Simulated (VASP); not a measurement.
Set up this calculation in VASP 6.6.1, as the native input.

```yaml
Task: single point
Functional: PBE
Potentials_or_basis: VASP PAW PBE potentials, release 64 (B, Te)
Cutoff: 500 eV
k_mesh: 6 × 6 × 6
Occupations: gaussian, width 0.1 eV
Spin: no spin polarisation
Dipole_correction: no
Further_INCAR_settings: ALGO = Normal; EDIFF = 1e-06; NBANDS = 13
```

The structure of B2Te lies in POSCAR:

```
B2Te
1.0
    0.0000000000      2.8977442993      2.8977442993
    2.8977442993      0.0000000000      2.8977442993
    2.8977442993      2.8977442993      0.0000000000
B Te
2 1
Direct
    0.2500000000      0.2500000000      0.2500000000
    0.7500000000      0.7500000000      0.7500000000
    0.0000000000      0.0000000000      0.0000000000
```

The input as run:

INCAR

```
ALGO = Normal ; EDIFF = 1E-6
ENCUT = 500 ; GGA = PE
GGA_COMPAT = False ; ISIF = 2
ISMEAR = 0 ; LASPH = True
LCHARG = False ; LREAL = False
LWAVE = False ; NBANDS = 13
NELM = 120 ; PREC = Accurate
SIGMA = 0.1
```

KPOINTS

```
k-points
0
Gamma
  6 6 6
```

Potentials or basis: VASP PAW PBE potentials, release 64 (B, Te).

Command:

```bash
$ cat potpaw_PBE.64/B/POTCAR potpaw_PBE.64/Te/POTCAR > POTCAR
$ mpirun -np 1 vasp_std > vasp.out
```

Results of the run:

- Pressure: 0.0 GPa
- Band gap on the k mesh: zero (bands 6 and 7 overlap by 2.20 eV)

Caveat: spin-orbit coupling is left out, which moves the levels of the heavy elements.

Run time: 17 s on 1 thread of Intel Xeon 8259CL (shared host), peak memory 0.17 GiB.
